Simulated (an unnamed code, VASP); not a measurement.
**One calculation of Ta2N, two programs**

INCAR

```
SYSTEM = Ta2N
PREC = Accurate ; ENCUT = 520
EDIFF = 1E-6 ; ISMEAR = 0
SIGMA = 0.15 ; LREAL = .False.
LASPH = .True. ; NELM = 60
ALGO = Normal ; ISIF = 2
LWAVE = .False. ; LCHARG = .False.
GGA = CA ; NBANDS = 50
```

File KPOINTS:

```
Automatic mesh
0
Gamma
  9 9 8
  0 0 0
```

Contents of POSCAR:

```
Ta2N
1.0
    5.3378662704      0.0000000000      0.0000000000
   -2.6689331352      4.6227277921      0.0000000000
    0.0000000000      0.0000000000      4.6861127988
Ta N
6 3
Direct
    0.6669289619      0.6669289619      0.7526041962
    0.0000000000      0.3330710381      0.7526041962
    0.3330710381      0.0000000000      0.7526041962
    0.3330710381      0.3330710381      0.2473958038
    0.0000000000      0.6669289619      0.2473958038
    0.6669289619      0.0000000000      0.2473958038
    0.6666666667      0.3333333333      0.5000000000
    0.3333333333      0.6666666667      0.5000000000
    0.0000000000      0.0000000000      0.0000000000
```

Input for the unnamed code:

```yaml
crystal:
  lattice:
    - [5.3378662704, 0.0, 0.0]
    - [-2.6689331352, 4.6227277921, 0.0]
    - [0.0, 0.0, 4.6861127988]
  atoms:
    - { symbol: Ta, position: [0.6669289619, 0.6669289619, 0.7526041962] }
    - { symbol: Ta, position: [0.0, 0.3330710381, 0.7526041962] }
    - { symbol: Ta, position: [0.3330710381, 0.0, 0.7526041962] }
    - { symbol: Ta, position: [0.3330710381, 0.3330710381, 0.2473958038] }
    - { symbol: Ta, position: [0.0, 0.6669289619, 0.2473958038] }
    - { symbol: Ta, position: [0.6669289619, 0.0, 0.2473958038] }
    - { symbol: "N", position: [0.6666666667, 0.3333333333, 0.5] }
    - { symbol: "N", position: [0.3333333333, 0.6666666667, 0.5] }
    - { symbol: "N", position: [0.0, 0.0, 0.0] }
basis:
  ecutwfc: 520.0
kpoints:
  mp_grid: { grid: [9, 9, 8] }
hamiltonian:
  xc: lda
  pseudopotentials: { kind: paw, paw: { folder: soft_1 } }
scf:
  occupations: { method: gaussian, width: 0.15 }
output:
  forces: true
  stress: true
  eigenvalues: true
```

Alike in both runs: task single point; functional LDA; k mesh 9 × 9 × 8; occupations gaussian, width 0.15 eV; no spin polarisation.

```csv
,VASP,unnamed code
version,VASP 6.6.1,unnamed code
potentials or method,"VASP PAW LDA potentials, release 64 (Ta_pv, N), cutoff 520 eV","scalar-relativistic, plane waves, PAW"
valence electrons in the cell,81,93
```

The unnamed code gave:

| Property | Result |
| --- | --- |
| gap on the k mesh at the Fermi level (eV) | none |
| pressure (GPa) | 0.7 |
| traceless stress, the component that is largest in VASP (GPa) | 12.46 |
| rms of the force components (eV/Å) | 0.046 |

Q: What did VASP give for the same quantities?

A: gap on the k mesh at the Fermi level (eV): none; pressure (GPa): 2.3; traceless stress, the component that is largest in VASP (GPa): 12.44; rms of the force components (eV/Å): 0.039.

LDA's correlation is that of Perdew and Zunger in VASP and of Perdew and Wang (1992) in the unnamed code. Atom by atom the forces differ by 0.007 eV/Å (rms over components). A gap of «none» marks a metal or a gap that the smearing closes. VASP's potentials hold 81 valence electrons a cell and the unnamed code's 93, so a difference there can come from the potentials and not from the codes.

Neither program's run includes spin-orbit coupling.

Run times:

- unnamed code: 7.7 s of wall time on 4 threads of an AMD EPYC 7R43 (Zen 3), started by `dft run input.yaml --threads 4 --pin off --max-ram 8192MiB --backend cpu --events-out ev --progress --plain --runs-dir out`.

Each time is that of a single run on a shared host, so it is rough. A run may also have computed things that aren't shown. The unnamed code was a development build. These times show the scale of the cost.
